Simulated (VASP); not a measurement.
A run of VASP 6.6.1 is set up as follows.

POSCAR

```
RbIn3
1.0
    4.8076925746      0.0000000000      0.0000000000
    0.0000000000      4.8076925746      0.0000000000
    0.0000000000      0.0000000000      4.8076925746
Rb In
1 3
Direct
    0.0000000000      0.0000000000      0.0000000000
    0.0000000000      0.5000000000      0.5000000000
    0.5000000000      0.0000000000      0.5000000000
    0.5000000000      0.5000000000      0.0000000000
```

INCAR.step1

```
PREC     = Accurate       # precision mode
ENCUT    = 600            # plane-wave cutoff, eV
ISMEAR   = 0              # smearing method
SIGMA    = 0.1            # smearing width, eV
LREAL    = False          # projectors in reciprocal space
LASPH    = True           # aspherical terms in the spheres
NELM     = 100            # most SCF steps
GGA      = PE             # functional
ALGO     = Normal         # electronic algorithm
EDIFF    = 1E-4           # SCF threshold, eV
LWAVE    = True           # write WAVECAR
LCHARG   = False          # write CHGCAR
```

File INCAR.step2:

```
PREC     = Accurate       # precision mode
ENCUT    = 600            # plane-wave cutoff, eV
EDIFF    = 1E-7           # SCF threshold, eV
ISMEAR   = 0              # smearing method
SIGMA    = 0.1            # smearing width, eV
LREAL    = False          # projectors in reciprocal space
LASPH    = True           # aspherical terms in the spheres
NELM     = 100            # most SCF steps
ALGO     = Normal         # electronic algorithm
ISIF     = 3              # what is computed and relaxed
LWAVE    = False          # write WAVECAR
LCHARG   = False          # write CHGCAR
METAGGA  = R2SCAN         # meta-GGA
LMIXTAU  = True         
IBRION   = 2              # ionic algorithm
NSW      = 90             # ionic steps
EDIFFG   = -0.04          # ionic threshold
ISTART   = 1
```

Contents of KPOINTS:

```
Automatic mesh
0
Gamma
  4 4 4
```

Potentials or basis: VASP PAW PBE potentials, release 64 (Rb_sv, In_d).

Run with:

```bash
$ cat potpaw_PBE.64/Rb_sv/POTCAR potpaw_PBE.64/In_d/POTCAR > POTCAR
$ cp INCAR.step1 INCAR
$ mpirun -np 1 vasp_std > vasp.out
$ cp INCAR.step2 INCAR
$ mpirun -np 1 vasp_std > vasp.out
```

(1) Predict the band gap on the k mesh.

(2) What does it give for the space group after relaxing (to 0.1 Å)?

(3) Estimate the relaxed volume.

(4) Estimate the relaxed cell.

Results:

(1) zero (bands 24 and 25 overlap by 2.16 eV).

(2) Pm-3m (No. 221).

(3) 32.42 Å³/atom.

(4) a = 5.061 Å, b = 5.061 Å, c = 5.061 Å, α = 90.00°, β = 90.00°, γ = 90.00°.

Caveat: the volume moved by over 15 % at a fixed basis, so the end points are rough; the PAW data sets were made with another functional, which shifts forces and pressure a little; spin-orbit coupling is left out, which moves the levels of the heavy elements.

Cost: the r2SCAN cell relaxation behind this (4 atoms in its input) took 11 min (wall time) on one MPI rank of Intel Xeon (Emerald Rapids). The host was shared with other jobs.
